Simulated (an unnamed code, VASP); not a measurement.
# Te2Mo: VASP beside the unnamed code

The input INCAR:

```
SYSTEM = Te2Mo
PREC = Accurate
ENCUT = 500
EDIFF = 1E-6
ISMEAR = 0
SIGMA = 0.02
LREAL = .False.
LASPH = .True.
NELM = 120
ALGO = Normal
ISIF = 2
LWAVE = .False.
LCHARG = .False.
GGA = PE
NBANDS = 20
GGA_COMPAT = .False.
```

File KPOINTS:

```
regular mesh
0
Gamma
  12 12 12
  0 0 0
```

POSCAR

```
Te2Mo
1.0
    1.7783101142      1.0267078231      7.8948558690
   -1.7783101142      1.0267078231      7.8948558690
    0.0000000000     -2.0534156463      7.8948558690
Mo Te
1 2
Direct
    0.6667830376      0.6667830376      0.6667830376
    0.4097576104      0.4097576104      0.4097576104
    0.2571263520      0.2571263520      0.2571263520
```

Input for the unnamed code:

```yaml
crystal:
  lattice:
    - [1.7783101142, 1.0267078231, 7.894855869]
    - [-1.7783101142, 1.0267078231, 7.894855869]
    - [0.0, -2.0534156463, 7.894855869]
  atoms:
    - { symbol: Mo, position: [0.6667830376, 0.6667830376, 0.6667830376] }
    - { symbol: Te, position: [0.4097576104, 0.4097576104, 0.4097576104] }
    - { symbol: Te, position: [0.257126352, 0.257126352, 0.257126352] }
basis:
  ecutwfc: 420
kpoints:
  mp_grid: { grid: [12, 12, 12] }
  band_path: { path: [VBM, CBM], npoints: 2 }
hamiltonian:
  xc: pbe
scf:
  occupations: { method: gaussian, width: 0.02 }
output:
  forces: true
  stress: true
  eigenvalues: true
checkpoint:
  read: start.run
  write: ck
  compress: false
  write_wavefunctions: false
  write_every: 100000
```

Alike in both runs: task single point; functional PBE; k mesh 12 × 12 × 12; occupations gaussian, width 0.02 eV; no spin polarisation.

|  | VASP | unnamed code |
| --- | --- | --- |
| version | VASP 6.6.1 | unnamed code |
| potentials or method | VASP PAW PBE potentials, release 64 (Mo_sv, Te) | scalar-relativistic, plane waves, PAW |
| plane-wave cutoff (eV) | 500 | 420 |
| valence electrons in the cell | 26 | 46 |

VASP gave:

```
gap on the k mesh at the Fermi level (eV)                     : 1.07
least direct gap on the mesh (eV)                             : 1.07
pressure (GPa)                                                : 0.0
traceless stress, the component that is largest in VASP (GPa) : 0.06
rms of the force components (eV/Å)                            : 0.008
```

**Question.** Which values does the unnamed code return?

**Answer.** gap on the k mesh at the Fermi level (eV): 1.07; least direct gap on the mesh (eV): 1.07; pressure (GPa): 0.0; traceless stress, the component that is largest in VASP (GPa): 0.01; rms of the force components (eV/Å): 0.002.

Atom by atom the forces differ by 0.006 eV/Å (rms over components). VASP's potentials hold 26 valence electrons a cell and the unnamed code's 46, so a difference there can come from the potentials and not from the codes.

Spin-orbit coupling is off throughout.

Run times:

- unnamed code: 45 s of wall time on 1 thread of an Intel Xeon Platinum 8488C (Sapphire Rapids), started by `dft run input.yaml --threads 1 --pin off --max-ram 2560MiB --backend cpu --events-out ev --progress --plain --runs-dir out`.

Each time is that of a single run on a host shared with other jobs, which can slow it. A time includes anything else that the run computed. The unnamed code was a development build. These times show the scale of the cost.
